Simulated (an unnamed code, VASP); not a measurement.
One calculation of SiF7, two programs

Contents of INCAR:

```
SYSTEM = SiF7
PREC = Accurate
ENCUT = 520
EDIFF = 1E-6
ISMEAR = 0
SIGMA = 0.1
LREAL = Auto
LASPH = .True.
NELM = 60
ALGO = Normal
ISIF = 2
LWAVE = .False.
LCHARG = .False.
GGA = PE
NBANDS = 67
```

File KPOINTS:

```
regular mesh
0
Gamma
  2 2 2
  0 0 0
```

File POSCAR:

```
SiF7
1.0
    7.8292799952      0.0000000000      0.0000000000
    0.0000000000      7.8292799952      0.0000000000
    0.0000000000      0.0000000000      7.8292799952
Si F
2 14
Direct
    0.5000000000      0.5000000000      0.5000000000
    0.0000000000      0.0000000000      0.0000000000
    0.3837037537      0.3837037537      0.6162962463
    0.3837037537      0.6162962463      0.3837037537
    0.6162962463      0.6162962463      0.6162962463
    0.6162962463      0.3837037537      0.3837037537
    0.5000000000      0.0903250693      0.0000000000
    0.5000000000      0.9096749307      0.0000000000
    0.0000000000      0.5000000000      0.9096749307
    0.0000000000      0.5000000000      0.0903250693
    0.9096749307      0.0000000000      0.5000000000
    0.0903250693      0.0000000000      0.5000000000
    0.8837518739      0.8837518739      0.1162481261
    0.1162481261      0.8837518739      0.8837518739
    0.8837518739      0.1162481261      0.8837518739
    0.1162481261      0.1162481261      0.1162481261
```

Input for the unnamed code:

```yaml
crystal:
  lattice:
    - [7.8292799952, 0.0, 0.0]
    - [0.0, 7.8292799952, 0.0]
    - [0.0, 0.0, 7.8292799952]
  atoms:
    - { symbol: Si, position: [0.5, 0.5, 0.5] }
    - { symbol: Si, position: [0.0, 0.0, 0.0] }
    - { symbol: F, position: [0.3837037537, 0.3837037537, 0.6162962463] }
    - { symbol: F, position: [0.3837037537, 0.6162962463, 0.3837037537] }
    - { symbol: F, position: [0.6162962463, 0.6162962463, 0.6162962463] }
    - { symbol: F, position: [0.6162962463, 0.3837037537, 0.3837037537] }
    - { symbol: F, position: [0.5, 0.0903250693, 0.0] }
    - { symbol: F, position: [0.5, 0.9096749307, 0.0] }
    - { symbol: F, position: [0.0, 0.5, 0.9096749307] }
    - { symbol: F, position: [0.0, 0.5, 0.0903250693] }
    - { symbol: F, position: [0.9096749307, 0.0, 0.5] }
    - { symbol: F, position: [0.0903250693, 0.0, 0.5] }
    - { symbol: F, position: [0.8837518739, 0.8837518739, 0.1162481261] }
    - { symbol: F, position: [0.1162481261, 0.8837518739, 0.8837518739] }
    - { symbol: F, position: [0.8837518739, 0.1162481261, 0.8837518739] }
    - { symbol: F, position: [0.1162481261, 0.1162481261, 0.1162481261] }
basis:
  ecutwfc: 420
kpoints:
  mp_grid: { grid: [2, 2, 2] }
hamiltonian:
  xc: pbe
scf:
  occupations: { method: gaussian, width: 0.1 }
  lower_state_search: "off"
output:
  forces: true
  stress: true
  eigenvalues: true
```

Alike in both runs: task single point; functional PBE; k mesh 2 × 2 × 2; occupations gaussian, width 0.1 eV; no spin polarisation.

|  | VASP | unnamed code |
| --- | --- | --- |
| version | VASP 6.6.1 | unnamed code |
| potentials or method | VASP PAW PBE potentials, release 64 (Si, F) | scalar-relativistic, plane waves, PAW |
| plane-wave cutoff (eV) | 520 | 420 |
| valence electrons in the cell | 106 | 106 |

```csv
,VASP,unnamed code,unnamed code less VASP
gap on the k mesh at the Fermi level (eV),3.51,3.57,+0.065
least direct gap on the mesh (eV),3.51,3.57,+0.065
pressure (GPa),0.3,0.0,-0.29
rms of the force components (eV/Å),0.162,0.000,-0.1613
```

Atom by atom the forces differ by 0.161 eV/Å (rms over components). One of these differences is far larger than is usual between the two programs; its cause wasn't traced. With one functional, cell and mesh, what is left measures potentials, basis and numerics.

Time and hardware:

- unnamed code: 6.8 s of wall time on 1 thread of an Arm Neoverse V2, started by `dft run input.yaml --threads 1 --pin off --max-ram 2560MiB --backend cpu --events-out ev --progress --plain --runs-dir out`.

Each run was timed once on a shared host, so it is rough. A run may also have computed things that aren't shown. The unnamed code was a development build.
